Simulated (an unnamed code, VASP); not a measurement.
## Two plane-wave programs on YF

```
Y F
1.0
     0.00000    2.63644    2.63644
     2.63644    0.00000    2.63644
     2.63644    2.63644    0.00000
Y F
1 1
Direct
  0.00000 0.00000 0.00000
  0.50000 0.50000 0.50000
```

Alike in both runs: task single point; functional r2SCAN; k mesh 6 × 6 × 6; no spin polarisation.

|  | VASP | unnamed code |
| --- | --- | --- |
| version | VASP 6.6.1 | unnamed code |
| potentials or method | VASP PAW PBE potentials, release 64 (Y_sv, F), cutoff 660 eV | PAW plane waves |
| occupations | fermi-dirac, width 0.1 eV | fermi-dirac |
| valence electrons in the cell | 18 | 18 |

|  | VASP | unnamed code | unnamed code less VASP |
| --- | --- | --- | --- |
| gap on the k mesh at the Fermi level (eV) | none | none | - |
| pressure (GPa) | -4.8 | -4.6 | +0.14 |

VASP's potentials were made for PBE, not for r2SCAN. A gap of «none» marks a metal or a gap that the smearing closes.

Run times:

- unnamed code: 2.7 s of wall time on 1 thread of an Intel Xeon Platinum 8488C (Sapphire Rapids), started by `dft run input.yaml --threads 1 --pin off --max-ram 2560MiB --backend cpu --events-out ev --progress --plain --runs-dir out`.

Each time is that of a single run on a shared host, so it is rough. A run may also have computed things that aren't shown. The unnamed code was a development build.
